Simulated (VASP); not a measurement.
Write the native input for VASP 6.6.1 that does the following.

| Property | Result |
| --- | --- |
| Task | single point |
| Functional | PBE |
| Potentials or basis | VASP PAW PBE potentials, release 64 (Li_sv, Nb_sv, O) |
| Cutoff | 520 eV |
| k mesh | 1 × 1 × 1 |
| Occupations | fermi-dirac, width 0.01 eV |
| Spin | no spin polarisation |
| Dipole correction | no |
| Further INCAR settings | LREAL = Auto; ALGO = Normal; EDIFF = 1e-06; NBANDS = 708 |

The structure of LiNbO3 lies in POSCAR:

```
LiNbO3
1.0
   -7.7848504055     13.4837564317      0.0000000000
  -15.5697008111      0.0000000000      0.0000000000
   -5.1899002704      2.9963903182      9.3444464955
Li Nb O
36 36 108
Direct
    0.0938805708      0.0938805708      0.0775374314
    0.2605472375      0.2605472375      0.3275374314
    0.0938805708      0.0938805708      0.5775374314
    0.2605472375      0.2605472375      0.8275374314
    0.0938805708      0.4272139041      0.0775374314
    0.2605472375      0.5938805708      0.3275374314
    0.0938805708      0.4272139041      0.5775374314
    0.2605472375      0.5938805708      0.8275374314
    0.0938805708      0.7605472375      0.0775374314
    0.2605472375      0.9272139041      0.3275374314
    0.0938805708      0.7605472375      0.5775374314
    0.2605472375      0.9272139041      0.8275374314
    0.4272139041      0.0938805708      0.0775374314
    0.5938805708      0.2605472375      0.3275374314
    0.4272139041      0.0938805708      0.5775374314
    0.5938805708      0.2605472375      0.8275374314
    0.4272139041      0.4272139041      0.0775374314
    0.5938805708      0.5938805708      0.3275374314
    0.4272139041      0.4272139041      0.5775374314
    0.5938805708      0.5938805708      0.8275374314
    0.4272139041      0.7605472375      0.0775374314
    0.5938805708      0.9272139041      0.3275374314
    0.4272139041      0.7605472375      0.5775374314
    0.5938805708      0.9272139041      0.8275374314
    0.7605472375      0.0938805708      0.0775374314
    0.9272139041      0.2605472375      0.3275374314
    0.7605472375      0.0938805708      0.5775374314
    0.9272139041      0.2605472375      0.8275374314
    0.7605472375      0.4272139041      0.0775374314
    0.9272139041      0.5938805708      0.3275374314
    0.7605472375      0.4272139041      0.5775374314
    0.9272139041      0.5938805708      0.8275374314
    0.7605472375      0.7605472375      0.0775374314
    0.9272139041      0.9272139041      0.3275374314
    0.7605472375      0.7605472375      0.5775374314
    0.9272139041      0.9272139041      0.8275374314
    0.0001726625      0.0001726625      0.4992230187
    0.1668393292      0.1668393292      0.2492230187
    0.0001726625      0.0001726625      0.9992230187
    0.1668393292      0.1668393292      0.7492230187
    0.0001726625      0.3335059958      0.4992230187
    0.1668393292      0.5001726625      0.2492230187
    0.0001726625      0.3335059958      0.9992230187
    0.1668393292      0.5001726625      0.7492230187
    0.0001726625      0.6668393292      0.4992230187
    0.1668393292      0.8335059958      0.2492230187
    0.0001726625      0.6668393292      0.9992230187
    0.1668393292      0.8335059958      0.7492230187
    0.3335059958      0.0001726625      0.4992230187
    0.5001726625      0.1668393292      0.2492230187
    0.3335059958      0.0001726625      0.9992230187
    0.5001726625      0.1668393292      0.7492230187
    0.3335059958      0.3335059958      0.4992230187
    0.5001726625      0.5001726625      0.2492230187
    0.3335059958      0.3335059958      0.9992230187
    0.5001726625      0.5001726625      0.7492230187
    0.3335059958      0.6668393292      0.4992230187
    0.5001726625      0.8335059958      0.2492230187
    0.3335059958      0.6668393292      0.9992230187
    0.5001726625      0.8335059958      0.7492230187
    0.6668393292      0.0001726625      0.4992230187
    0.8335059958      0.1668393292      0.2492230187
    0.6668393292      0.0001726625      0.9992230187
    0.8335059958      0.1668393292      0.7492230187
    0.6668393292      0.3335059958      0.4992230187
    0.8335059958      0.5001726625      0.2492230187
    0.6668393292      0.3335059958      0.9992230187
    0.8335059958      0.5001726625      0.7492230187
    0.6668393292      0.6668393292      0.4992230187
    0.8335059958      0.8335059958      0.2492230187
    0.6668393292      0.6668393292      0.9992230187
    0.8335059958      0.8335059958      0.7492230187
    0.0368295609      0.2403647045      0.4051723500
    0.2403647045      0.1193575013      0.4051723500
    0.1193575013      0.0368295609      0.4051723500
    0.0736980379      0.2034962275      0.1551723500
    0.2860241679      0.0736980379      0.1551723500
    0.2034962275      0.2860241679      0.1551723500
    0.0368295609      0.2403647045      0.9051723500
    0.2403647045      0.1193575013      0.9051723500
    0.1193575013      0.0368295609      0.9051723500
    0.0736980379      0.2034962275      0.6551723500
    0.2860241679      0.0736980379      0.6551723500
    0.2034962275      0.2860241679      0.6551723500
    0.0368295609      0.5736980379      0.4051723500
    0.2403647045      0.4526908346      0.4051723500
    0.1193575013      0.3701628942      0.4051723500
    0.0736980379      0.5368295609      0.1551723500
    0.2860241679      0.4070313712      0.1551723500
    0.2034962275      0.6193575013      0.1551723500
    0.0368295609      0.5736980379      0.9051723500
    0.2403647045      0.4526908346      0.9051723500
    0.1193575013      0.3701628942      0.9051723500
    0.0736980379      0.5368295609      0.6551723500
    0.2860241679      0.4070313712      0.6551723500
    0.2034962275      0.6193575013      0.6551723500
    0.0368295609      0.9070313712      0.4051723500
    0.2403647045      0.7860241679      0.4051723500
    0.1193575013      0.7034962275      0.4051723500
    0.0736980379      0.8701628942      0.1551723500
    0.2860241679      0.7403647045      0.1551723500
    0.2034962275      0.9526908346      0.1551723500
    0.0368295609      0.9070313712      0.9051723500
    0.2403647045      0.7860241679      0.9051723500
    0.1193575013      0.7034962275      0.9051723500
    0.0736980379      0.8701628942      0.6551723500
    0.2860241679      0.7403647045      0.6551723500
    0.2034962275      0.9526908346      0.6551723500
    0.3701628942      0.2403647045      0.4051723500
    0.5736980379      0.1193575013      0.4051723500
    0.4526908346      0.0368295609      0.4051723500
    0.4070313712      0.2034962275      0.1551723500
    0.6193575013      0.0736980379      0.1551723500
    0.5368295609      0.2860241679      0.1551723500
    0.3701628942      0.2403647045      0.9051723500
    0.5736980379      0.1193575013      0.9051723500
    0.4526908346      0.0368295609      0.9051723500
    0.4070313712      0.2034962275      0.6551723500
    0.6193575013      0.0736980379      0.6551723500
    0.5368295609      0.2860241679      0.6551723500
    0.3701628942      0.5736980379      0.4051723500
    0.5736980379      0.4526908346      0.4051723500
    0.4526908346      0.3701628942      0.4051723500
    0.4070313712      0.5368295609      0.1551723500
    0.6193575013      0.4070313712      0.1551723500
    0.5368295609      0.6193575013      0.1551723500
    0.3701628942      0.5736980379      0.9051723500
    0.5736980379      0.4526908346      0.9051723500
    0.4526908346      0.3701628942      0.9051723500
    0.4070313712      0.5368295609      0.6551723500
    0.6193575013      0.4070313712      0.6551723500
    0.5368295609      0.6193575013      0.6551723500
    0.3701628942      0.9070313712      0.4051723500
    0.5736980379      0.7860241679      0.4051723500
    0.4526908346      0.7034962275      0.4051723500
    0.4070313712      0.8701628942      0.1551723500
    0.6193575013      0.7403647045      0.1551723500
    0.5368295609      0.9526908346      0.1551723500
    0.3701628942      0.9070313712      0.9051723500
    0.5736980379      0.7860241679      0.9051723500
    0.4526908346      0.7034962275      0.9051723500
    0.4070313712      0.8701628942      0.6551723500
    0.6193575013      0.7403647045      0.6551723500
    0.5368295609      0.9526908346      0.6551723500
    0.7034962275      0.2403647045      0.4051723500
    0.9070313712      0.1193575013      0.4051723500
    0.7860241679      0.0368295609      0.4051723500
    0.7403647045      0.2034962275      0.1551723500
    0.9526908346      0.0736980379      0.1551723500
    0.8701628942      0.2860241679      0.1551723500
    0.7034962275      0.2403647045      0.9051723500
    0.9070313712      0.1193575013      0.9051723500
    0.7860241679      0.0368295609      0.9051723500
    0.7403647045      0.2034962275      0.6551723500
    0.9526908346      0.0736980379      0.6551723500
    0.8701628942      0.2860241679      0.6551723500
    0.7034962275      0.5736980379      0.4051723500
    0.9070313712      0.4526908346      0.4051723500
    0.7860241679      0.3701628942      0.4051723500
    0.7403647045      0.5368295609      0.1551723500
    0.9526908346      0.4070313712      0.1551723500
    0.8701628942      0.6193575013      0.1551723500
    0.7034962275      0.5736980379      0.9051723500
    0.9070313712      0.4526908346      0.9051723500
    0.7860241679      0.3701628942      0.9051723500
    0.7403647045      0.5368295609      0.6551723500
    0.9526908346      0.4070313712      0.6551723500
    0.8701628942      0.6193575013      0.6551723500
    0.7034962275      0.9070313712      0.4051723500
    0.9070313712      0.7860241679      0.4051723500
    0.7860241679      0.7034962275      0.4051723500
    0.7403647045      0.8701628942      0.1551723500
    0.9526908346      0.7403647045      0.1551723500
    0.8701628942      0.9526908346      0.1551723500
    0.7034962275      0.9070313712      0.9051723500
    0.9070313712      0.7860241679      0.9051723500
    0.7860241679      0.7034962275      0.9051723500
    0.7403647045      0.8701628942      0.6551723500
    0.9526908346      0.7403647045      0.6551723500
    0.8701628942      0.9526908346      0.6551723500
```

One way to write it, as run:

INCAR

```
SYSTEM = LiNbO3
PREC = Accurate ; ENCUT = 520
EDIFF = 1E-6 ; ISMEAR = -1
SIGMA = 0.01 ; LREAL = Auto
LASPH = .TRUE. ; NELM = 100
ALGO = Normal ; ISIF = 2
LWAVE = .FALSE. ; LCHARG = .FALSE.
GGA = PE ; NBANDS = 708
LUSENCCL = .FALSE.
```

KPOINTS

```
regular mesh
0
G
  1 1 1
  0 0 0
```

Potentials or basis: VASP PAW PBE potentials, release 64 (Li_sv, Nb_sv, O).

The run is started by

```console
$ cat potpaw_PBE.64/Li_sv/POTCAR potpaw_PBE.64/Nb_sv/POTCAR potpaw_PBE.64/O/POTCAR > POTCAR
$ mpirun -np 1 vasp_gam > vasp.out
```

It gave:

| Property | Result |
| --- | --- |
| Largest force | 0.017 eV/Å |
| Band gap on the k mesh | 3.58 eV |

Caveat: the k points lie up to 0.67 Å⁻¹ apart.

Wall time 6.3 min on 1 × NVIDIA H100 80GB with 1 thread of AMD EPYC 7R13 Processor (Zen 3) (shared host), peak memory 2.6 GiB.
